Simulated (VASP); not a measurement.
HCl, 2 atoms in the cell. The structure is tetragonal, space group I4mm (No. 107). The conventional cell has a = 3.871 Å, b = 3.871 Å, c = 5.475 Å, α = 90.00°, β = 90.00°, γ = 90.00°. Within 3.6 Å of H (site symmetry 4mm) lie 6 Cl at 2.71 to 2.76 Å. Cl (site symmetry 4mm) has 6 H at 2.71 to 2.76 Å within 3.6 Å.  This cell differs from its parent crystal: all H atoms moved +0.025 Å, as atom 1 along Cartesian [0 0 1].

- Program: VASP 6.6.1
- Task: single point
- Functional: PBE
- Dispersion: D3(BJ)
- Potentials or basis: VASP PAW PBE potentials, release 64 (H, Cl)
- Cutoff: 520 eV
- k mesh: 16 × 16 × 16
- Occupations: gaussian, width 0.15 eV
- Spin: no spin polarisation
- Dipole correction: no
- Further INCAR settings: ALGO = Fast; EDIFF = 1e-06; NBANDS = 11

Potentials or basis: VASP PAW PBE potentials, release 64 (H, Cl).

The run is started by

```sh
$ cat potpaw_PBE.64/H/POTCAR potpaw_PBE.64/Cl/POTCAR > POTCAR
$ mpirun -np 1 vasp_std > vasp.out
```

Hardware: 1 thread of Intel(R) Xeon(R) 6975P-C (Granite Rapids), with other jobs on the host.

Estimate the wall time of this run.

Run time: 71 s on 1 thread of Intel(R) Xeon(R) 6975P-C (Granite Rapids), on a shared host, peak memory 0.28 GiB. Counts: scf iterations 14, k points 349.
